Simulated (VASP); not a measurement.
Input of a VASP 6.6.1 run:

File INCAR:

```
SYSTEM = Lu2AlN3
PREC = Accurate
ENCUT = 1330
EDIFF = 1E-6
ISMEAR = 0
SIGMA = 0.1
LREAL = .FALSE.
LASPH = .TRUE.
NELM = 120
ALGO = Normal
ISIF = 2
LWAVE = .FALSE.
LCHARG = .TRUE.
GGA = PE
LELF = .TRUE.
LVHAR = .TRUE.
NBANDS = 43
GGA_COMPAT = .FALSE.
```

Contents of KPOINTS:

```
regular mesh
0
G
  4 4 4
  0 0 0
```

Contents of POSCAR:

```
Lu2AlN3
1.0
    4.0378845500      0.0000000000      0.0000000000
    0.0000000000      4.0378845500      0.0000000000
    0.0000000000      0.0000000000      6.8731958800
Lu Al N
2 1 3
Direct
    0.0000000000      0.0000000000      0.6601725600
    0.0000000000      0.0000000000      0.3398274400
    0.0000000000      0.0000000000      0.0000000000
    0.5000000000      0.5000000000      0.5000000000
    0.5000000000      0.0000000000      0.5000000000
    0.0000000000      0.5000000000      0.5000000000
```

Potentials or basis: VASP PAW PBE potentials, release 64 (Lu, Al, N_h).

Launch:

```sh
$ cat potpaw_PBE.64/Lu/POTCAR potpaw_PBE.64/Al/POTCAR potpaw_PBE.64/N_h/POTCAR > POTCAR
$ mpirun -np 1 vasp_std > vasp.out
```

Task: What does it give for the pressure?

Result: 14.9 GPa.

Task: Predict the band gap on the k mesh.

Result: Zero (bands 34 and 35 overlap by 1.14 eV).

Forces in eV/Å, atoms in the order of the input:
```
Lu   0.000  0.000  4.132
Lu   0.000  0.000 -4.132
Al   0.000  0.000  0.000
N    0.000  0.000  0.000
N    0.000  0.000  0.000
N    0.000  0.000  0.000
```

Caveat: the k points lie up to 0.39 Å⁻¹ apart, too coarse for converged energies and pressures of a metal; spin-orbit coupling is left out, which moves the levels of the heavy elements; forces of over 1 eV/Å act on the atoms, so gaps and moduli don't describe the material at rest.

Timing: the PBE single point behind this (6 atoms in its input) took 5.1 min of wall time on one MPI rank of Intel Xeon 6975P-C (Granite Rapids). The host was shared with other jobs, which can slow a run.
